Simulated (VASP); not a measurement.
# Ir (Fm-3m) in VASP: further runs

Ir is run at these levels: LDA; tasks: single point.

All numbers are computed with VASP 6.6.1; they aren't measurements. Logs are shortened: lines on timing, memory, paths and dates and some standing lists are left out, and cuts for length are marked.

### Step 1. The cell of the first run

The structure is cubic, space group Fm-3m (No. 225). The conventional cell has a = 3.693 Å, b = 3.693 Å, c = 3.693 Å, α = 90.00°, β = 90.00°, γ = 90.00°. Within 3.4 Å of Ir (site symmetry m-3m) lie 12 Ir at 2.61 Å.

### Step 2. Single point, LDA (12.59 Å³/atom)

Contents of INCAR:

```
SYSTEM = Ir
PREC = Accurate
ENCUT = 500
EDIFF = 1E-6
ISMEAR = 0
SIGMA = 0.1
LREAL = .FALSE.
LASPH = .TRUE.
NELM = 120
ALGO = Normal
ISIF = 2
LWAVE = .FALSE.
LCHARG = .FALSE.
GGA = CA
NBANDS = 10
GGA_COMPAT = .FALSE.
```

Contents of KPOINTS:

```
regular mesh
0
G
  18 18 18
  0 0 0
```

Contents of POSCAR:

```
Ir
1.0
    0.0000000000      1.8464977826      1.8464977826
    1.8464977826      0.0000000000      1.8464977826
    1.8464977826      1.8464977826      0.0000000000
Ir
1
Direct
    0.0000000000      0.0000000000      0.0000000000
```

Potentials or basis: VASP PAW LDA potentials, release 64 (Ir).

Run with:

```
cat potpaw_LDA.64/Ir/POTCAR > POTCAR
mpirun -np 1 vasp_std > vasp.out
```

OUTCAR:

```text
SYSTEM = Ir
   PREC = Accurate
   ENCUT = 500
   EDIFF = 1E-6
   ISMEAR = 0
   LREAL = .FALSE.
   LASPH = .TRUE.
   NELM = 120
   ISIF = 2
   GGA = CA

 ion  position               nearest neighbor table
   1  0.000  0.000  0.000-

  LATTYP: Found a face centered cubic cell.
 ALAT       =     3.6929955652

  Lattice vectors:

 A1 = (   0.0000000000,   1.8464977826,   1.8464977826)
 A2 = (   1.8464977826,   0.0000000000,   1.8464977826)
 A3 = (   1.8464977826,   1.8464977826,   0.0000000000)

Analysis of symmetry for initial positions (statically):
=====================================================================
 Subroutine PRICEL returns:
 Original cell was already a primitive cell.

 Routine SETGRP: Setting up the symmetry group for a
 face centered cubic supercell.

 Subroutine GETGRP returns: Found 48 space group operations
 (whereof 48 operations were pure point group operations)
 out of a pool of 48 trial point group operations.

The static configuration has the point symmetry O_h .

Analysis of symmetry for dynamics (positions and initial velocities):
=====================================================================
 Subroutine PRICEL returns:
 Original cell was already a primitive cell.

 Routine SETGRP: Setting up the symmetry group for a
 face centered cubic supercell.

 Subroutine GETGRP returns: Found 48 space group operations
 (whereof 48 operations were pure point group operations)
 out of a pool of 48 trial point group operations.

The dynamic configuration has the point symmetry O_h .

 Subroutine INISYM returns: Found 48 space group operations
 (whereof 48 operations are pure point group operations),
 and found     1 'primitive' translations

----------------------------------------------------------------------------------------

                                     Primitive cell

  volume of cell :      12.5915

  direct lattice vectors                    reciprocal lattice vectors
     0.000000000  1.846497783  1.846497783    -0.270782887  0.270782887  0.270782887
     1.846497783  0.000000000  1.846497783     0.270782887 -0.270782887  0.270782887
     1.846497783  1.846497783  0.000000000     0.270782887  0.270782887 -0.270782887

  length of vectors
     2.611342207  2.611342207  2.611342207     0.469009718  0.469009718  0.469009718

  position of ions in fractional coordinates (direct lattice)
     0.000000000  0.000000000  0.000000000

  ion indices of the primitive-cell ions
   primitive index   ion index
                 1           1

----------------------------------------------------------------------------------------

 KPOINTS: regular mesh

Automatic generation of k-mesh.
 Grid dimensions read from file:
 generate k-points for:   18   18   18

 Generating k-lattice:

  Cartesian coordinates                     Fractional coordinates (reciprocal lattice)
    -0.015043494  0.015043494  0.015043494     0.055555556  0.000000000  0.000000000
     0.015043494 -0.015043494  0.015043494     0.000000000  0.055555556  0.000000000
     0.015043494  0.015043494 -0.015043494     0.000000000  0.000000000  0.055555556

  Length of vectors
     0.026056095  0.026056095  0.026056095

  Shift w.r.t. Gamma in fractional coordinates (k-lattice)
     0.000000000  0.000000000  0.000000000

 Subroutine IBZKPT returns following result:
 ===========================================

 Found    195 irreducible k-points:

 Following reciprocal coordinates:
            Coordinates               Weight
  0.000000  0.000000  0.000000      1.000000
  0.055556  0.000000  0.000000      8.000000
  0.111111  0.000000  0.000000      8.000000
  0.166667  0.000000  0.000000      8.000000
  0.222222  0.000000  0.000000      8.000000
  0.277778  0.000000  0.000000      8.000000
[... 16 lines left out ...]
 -0.277778  0.055556  0.000000     24.000000
 -0.222222  0.055556  0.000000     24.000000
 [... further k-points ...]
   k-points           NKPTS =    195   k-points in BZ     NKDIM =    195   number of bands    NBANDS=     10
   number of dos      NEDOS =    301   number of ions     NIONS =      1
   total plane-waves  NPLWV =   8000
   dimension x,y,z NGX =    20 NGY =   20 NGZ =   20
   dimension x,y,z NGXF=    40 NGYF=   40 NGZF=   40
   ions per type =               1
   NGX,Y,Z   is equivalent  to a cutoff of  12.73, 12.73, 12.73 a.u.
   NGXF,Y,Z  is equivalent  to a cutoff of  25.47, 25.47, 25.47 a.u.
 SYSTEM =  Ir
   PREC   = accura    normal or accurate (medium, high low for compatibility)
   ISTART =      0    job   : 0-new  1-cont  2-samecut
   ICHARG =      2    charge: 1-file 2-atom 10-const
   ISPIN  =      1    spin polarized calculation?
   LNONCOLLINEAR =      F non collinear calculations
   LSORBIT =      F    spin-orbit coupling
   LASPH  =      T    aspherical Exc in radial PAW
   ENCUT  =  500.0 eV  36.75 Ry    6.06 a.u.   4.76  4.76  4.76*2*pi/ulx,y,z
   NELM   =    120;   NELMIN=  2; NELMDL= -5     # of ELM steps
   EDIFF  = 0.1E-05   stopping-criterion for ELM
   LREAL  =      F    real-space projection
   EDIFFG = 0.1E-04   stopping-criterion for IOM
   NSW    =      0    number of steps for IOM
   IBRION =     -1    ionic relax: 0-MD 1-quasi-New 2-CG
   NFREE  =      0    steps in history (QN), initial steepest desc. (CG)
   ISIF   =      2    stress and relaxation
   ISYM   =      2    0-nonsym 1-usesym 2-fastsym
   POTIM  = 0.5000    time-step for ionic-motion
   TEBEG  =    0.0;   TEEND  =   0.0 temperature during run
   PSTRESS=    0.0 pullay stress
   NELECT =       9.0000    total number of electrons
   NUPDOWN=      -1.0000    fix difference up-down
   EMIN   =  10.00;   EMAX   =-10.00  energy-range for DOS
   EFERMI =   0.00;   METHOD = LEGACY
   ISMEAR =     0;   SIGMA  =   0.10  broadening in eV -4-tet -1-fermi 0-gaus
   EFERMI_NEDOS =   21; number of points for ismear=-14 and -15
   IALGO  =     38    algorithm
   IMIX   =      4    mixing-type and parameters
     AMIX     =   0.40;   BMIX     =  1.00
     AMIX_MAG =   1.60;   BMIX_MAG =  1.00
  volume/ion in A,a.u.               =      12.59        84.97
  Fermi-wavevector in a.u.,A,eV,Ry     =   1.463739  2.766065 29.150902  2.142531
  Thomas-Fermi vector in A             =   2.579798
   LORBIT       =      0    0 simple, 1 ext, 2 COOP (PROOUT), +10 PAW based schemes
   GGA     = CA    functional components
   LHFCALC =     F    Hartree Fock is set to
   AEXX    =    0.0000 exact exchange contribution
   IVDW    =     0    specifies the selected vdW correction
   LEPSILON=     F    determine dielectric tensor
   LRPA    =     F    only Hartree local field effects (RPA)
 non-spin polarized calculation
 Gauss-broadening in eV      SIGMA  =   0.10
  energy-cutoff  :      500.00
  volume of cell :       12.59
 maximum number of plane-waves:       332
   NGX =  9   NGY =  9   NGZ =  9

 number of electron       9.0000000 magnetization

 Free energy of the ion-electron system (eV)
  ---------------------------------------------------
  ext. energy  EPLUGINS =         0.00000000
  ---------------------------------------------------
  free energy    TOTEN  =       -10.13098344 eV

  energy without entropy =      -10.12688718  energy(sigma->0) =      -10.12893531

 E-fermi :  12.5367     XC(G=0): -14.8198

 val. band max:       12.5227096705   @ k =   0.5000   0.2222   0.1111
 cond. band min:      12.5608370510   @ k =   0.3333   0.1111   0.0556
 fundamental gap:      0.0381273805
 Fermi energy:        12.5367184517

 k-point     1 :       0.0000    0.0000    0.0000
  band No.  band energies     occupation
      1       0.0889      2.00000
      2       7.8143      2.00000
      3       7.8143      2.00000
      4       7.8143      2.00000
      5      11.0868      2.00000
      6      11.0868      2.00000
      7      26.5186      0.00000
      8      32.7810      0.00000
      9      32.7810      0.00000
     10      32.7810      0.00000

 k-point     2 :       0.0556    0.0000    0.0000
  band No.  band energies     occupation
      1       0.2456      2.00000
      2       7.7244      2.00000
      3       7.8853      2.00000
      4       7.8853      2.00000
      5      11.0357      2.00000
      6      11.0357      2.00000
      7      26.8047      0.00000
      8      32.0042      0.00000
      9      33.0519      0.00000
     10      33.0519      0.00000

 k-point     3 :       0.1111    0.0000    0.0000
  band No.  band energies     occupation
      1       0.6968      2.00000
      2       7.4969      2.00000
      3       8.0716      2.00000
      4       8.0716      2.00000
      5      10.9229      2.00000
      6      10.9229      2.00000
      7      27.5882      0.00000
      8      30.5168      0.00000
      9      33.8400      0.00000
     10      33.8400      0.00000

 k-point     4 :       0.1667    0.0000    0.0000
  band No.  band energies     occupation
      1       1.3761      2.00000
      2       7.2506      2.00000
      3       8.2811      2.00000
      4       8.2811      2.00000
      5      10.8711      2.00000
      6      10.8711      2.00000
      7      28.3449      0.00000
      8      29.3238      0.00000
      9      35.0784      0.00000
     10      35.0784      0.00000
[... 222 lines left out ...]
 k-point    22 :      -0.3333    0.0556    0.0000
  band No.  band energies     occupation
      1       3.2311      2.00000
      2       7.9198      2.00000
      3       8.0843      2.00000
      4       8.5976      2.00000
      5      12.0312      2.00000
      6      13.1467      0.00000
      7      24.1778      0.00000
      8      28.1907      0.00000
      9      34.6070      0.00000
     10      36.7472      0.00000

 k-point    23 :      -0.2778    0.0556    0.0000
  band No.  band energies     occupation
      1       3.0356      2.00000
      2       7.5593      2.00000
      3       8.1825      2.00000
      4       8.3019      2.00000
      5      11.2713      2.00000
      6      12.4026      1.94215
      7      25.6517      0.00000
      8      29.5942      0.00000
      9      35.8707      0.00000
     10      37.3064      0.00000

 k-point    24 :      -0.2222    0.0556    0.0000
  band No.  band energies     occupation
      1       2.5113      2.00000
      2       7.0759      2.00000
      3       8.3585      2.00000
      4       8.4608      2.00000
      5      10.6894      2.00000
      6      11.7475      2.00000
      7      27.0137      0.00000
      8      30.1998      0.00000
      9      35.7837      0.00000
     10      37.1986      0.00000

 [... further k-points ...]

------------------------ aborting loop because EDIFF is reached ----------------------------------------

  FORCE on cell =-STRESS in cart. coord.  units (eV):
  Direction    XX          YY          ZZ          XY          YZ          ZX
  --------------------------------------------------------------------------------------
  -------------------------------------------------------------------------------------
  Total        4.1227934      4.1227934      4.1227934      0.0000000      0.0000000      0.0000000
  in kB      524.5969795    524.5969795    524.5969795      0.0000000      0.0000000      0.0000000
  external PRESSURE =     524.5969795 kB  Pullay stress =       0.0000000 kB

 VOLUME and BASIS-vectors are now :
 -----------------------------------------------------------------------------
  energy-cutoff  :      500.00
  volume of cell :       12.59
      direct lattice vectors                 reciprocal lattice vectors
     0.000000000  1.846497783  1.846497783    -0.270782887  0.270782887  0.270782887
     1.846497783  0.000000000  1.846497783     0.270782887 -0.270782887  0.270782887
     1.846497783  1.846497783  0.000000000     0.270782887  0.270782887 -0.270782887

 POSITION                                       TOTAL-FORCE (eV/Angst)
 -----------------------------------------------------------------------------------
      0.00000      0.00000      0.00000         0.000000      0.000000      0.000000
 -----------------------------------------------------------------------------------
    total drift:                                0.000000      0.000000      0.000000

  FREE ENERGIE OF THE ION-ELECTRON SYSTEM (eV)
  ---------------------------------------------------
  free  energy   TOTEN  =       -10.1309834438 eV

  energy  without entropy=      -10.1268871830  energy(sigma->0) =      -10.12893531
```

Run time: 19 s. Hardware: 1 thread of Intel Xeon 8481C, shared host; peak memory 0.14 GiB.

Results:

| Property | Result |
| --- | --- |
| Free energy | -10.1310 eV |
| Pressure | 52.5 GPa |
| Band gap on the k mesh | zero (an odd number of electrons rules out a gap without spin polarisation) |

Caveat: the cell stands under pressure; spin-orbit coupling is left out, which moves the levels of the heavy elements.

### Step 3. Single point, LDA (13.42 Å³/atom)

This run uses another cell than the first one, of 13.42 Å³/atom.

Contents of INCAR:

```
ALGO = Normal
EDIFF = 1E-6
ENCUT = 500
GGA_COMPAT = False
ISIF = 2
ISMEAR = 0
LASPH = True
LCHARG = False
LREAL = False
LWAVE = False
NBANDS = 10
NELM = 120
PREC = Accurate
SIGMA = 0.1
```

Contents of KPOINTS:

```
k-points
0
Gamma
  18 18 18
```

Contents of POSCAR:

```
Ir
1.0
    0.0000000000      1.8862195323      1.8862195323
    1.8862195323      0.0000000000      1.8862195323
    1.8862195323      1.8862195323      0.0000000000
Ir
1
Direct
    0.0000000000      0.0000000000      0.0000000000
```

Potentials or basis: VASP PAW LDA potentials, release 64 (Ir).

Run with:

```
cat potpaw_LDA.64/Ir/POTCAR > POTCAR
mpirun -np 1 vasp_std > vasp.out
```

OUTCAR:

```text
EDIFF = 1E-6
   ENCUT = 500
   ISIF = 2
   ISMEAR = 0
   LASPH = True
   LREAL = False
   NELM = 120
   PREC = Accurate

 ion  position               nearest neighbor table
   1  0.000  0.000  0.000-

  LATTYP: Found a face centered cubic cell.
 ALAT       =     3.7724390646

  Lattice vectors:

 A1 = (   0.0000000000,   1.8862195323,   1.8862195323)
 A2 = (   1.8862195323,   0.0000000000,   1.8862195323)
 A3 = (   1.8862195323,   1.8862195323,   0.0000000000)

Analysis of symmetry for initial positions (statically):
=====================================================================
 Subroutine PRICEL returns:
 Original cell was already a primitive cell.

 Routine SETGRP: Setting up the symmetry group for a
 face centered cubic supercell.

 Subroutine GETGRP returns: Found 48 space group operations
 (whereof 48 operations were pure point group operations)
 out of a pool of 48 trial point group operations.

The static configuration has the point symmetry O_h .

Analysis of symmetry for dynamics (positions and initial velocities):
=====================================================================
[... 164 lines left out ...]
  band No.  band energies     occupation
      1      -0.4166      2.00000
      2       7.0200      2.00000
      3       7.0200      2.00000
      4       7.0200      2.00000
      5       9.9824      2.00000
      6       9.9824      2.00000
      7      25.4844      0.00000
      8      31.3441      0.00000
      9      31.3441      0.00000
     10      31.3441      0.00000
[... 287 lines left out ...]
 k-point    24 :      -0.2222    0.0556    0.0000
  band No.  band energies     occupation
      1       1.8893      2.00000
      2       6.3266      2.00000
      3       7.5205      2.00000
      4       7.6163      2.00000
      5       9.6428      2.00000
      6      10.5898      2.00000
      7      25.6415      0.00000
      8      28.5628      0.00000
      9      33.8942      0.00000
     10      35.1575      0.00000

 [... further k-points ...]

------------------------ aborting loop because EDIFF is reached ----------------------------------------

  FORCE on cell =-STRESS in cart. coord.  units (eV):
  Direction    XX          YY          ZZ          XY          YZ          ZX
  --------------------------------------------------------------------------------------
  -------------------------------------------------------------------------------------
  Total        1.3663774      1.3663774      1.3663774      0.0000000      0.0000000     -0.0000000
  in kB      163.1077278    163.1077278    163.1077278      0.0000000      0.0000000     -0.0000000
  external PRESSURE =     163.1077278 kB  Pullay stress =       0.0000000 kB

 VOLUME and BASIS-vectors are now :
 -----------------------------------------------------------------------------
  energy-cutoff  :      500.00
  volume of cell :       13.42
      direct lattice vectors                 reciprocal lattice vectors
     0.000000000  1.886219532  1.886219532    -0.265080491  0.265080491  0.265080491
     1.886219532  0.000000000  1.886219532     0.265080491 -0.265080491  0.265080491
     1.886219532  1.886219532  0.000000000     0.265080491  0.265080491 -0.265080491

 POSITION                                       TOTAL-FORCE (eV/Angst)
 -----------------------------------------------------------------------------------
      0.00000      0.00000      0.00000         0.000000      0.000000      0.000000
 -----------------------------------------------------------------------------------
    total drift:                                0.000000     -0.000000     -0.000000

  FREE ENERGIE OF THE ION-ELECTRON SYSTEM (eV)
  ---------------------------------------------------
  free  energy   TOTEN  =       -10.3041391092 eV

  energy  without entropy=      -10.2995250841  energy(sigma->0) =      -10.30183210
```

OSZICAR:

```text
N       E                     dE             d eps       ncg     rms          rms(c)
DAV:   1     0.459920573096E+02    0.45992E+02   -0.42626E+03  3972   0.802E+02
DAV:   2    -0.999767721825E+01   -0.55990E+02   -0.52932E+02  3994   0.195E+02
DAV:   3    -0.108865957923E+02   -0.88892E+00   -0.88548E+00  4576   0.301E+01
DAV:   4    -0.108951437279E+02   -0.85479E-02   -0.85464E-02  4442   0.271E+00
DAV:   5    -0.108953176760E+02   -0.17395E-03   -0.17395E-03  4566   0.368E-01    0.181E+01
DAV:   6    -0.104099524199E+02    0.48537E+00   -0.78203E-01  4406   0.110E+01    0.749E+00
DAV:   7    -0.103117959979E+02    0.98156E-01   -0.25171E-01  4922   0.568E+00    0.152E+00
DAV:   8    -0.103065263937E+02    0.52696E-02   -0.20772E-03  4254   0.539E-01    0.780E-01
DAV:   9    -0.103041449080E+02    0.23815E-02   -0.14803E-03  4390   0.580E-01    0.469E-02
DAV:  10    -0.103041385040E+02    0.64039E-05   -0.99182E-06  5474   0.306E-02    0.905E-03
DAV:  11    -0.103041391092E+02   -0.60516E-06   -0.63247E-07  3008   0.530E-03
   1 F= -.10304139E+02 E0= -.10301832E+02  d E =-.461403E-02
```

stdout:

```text
POSCAR found type information on POSCAR Ir
 POSCAR found :  1 types and       1 ions
 scaLAPACK will be used
 LDA part: xc-table for (Slater(with rela. corr.)+CA(PZ))
 , standard interpolation
 POSCAR, INCAR and KPOINTS ok, starting setup
 FFT: planning ... GRIDC
 FFT: planning ... GRID_SOFT
 FFT: planning ... GRID
 WAVECAR not read
 entering main loop
```

It took 21 s on 1 thread of Intel Xeon 8481C, shared host; peak memory 0.14 GiB.

Results:

```yaml
Free_energy: -10.3041 eV
Pressure: 16.3 GPa
Band_gap_on_the_k_mesh: zero (an odd number of electrons rules out a gap without spin polarisation)
```

Caveat: the cell stands under pressure; spin-orbit coupling is left out, which moves the levels of the heavy elements.

[end of part 1 of 2]

The gap in the log of VASP goes by the Fermi energy; the results here count the filled bands.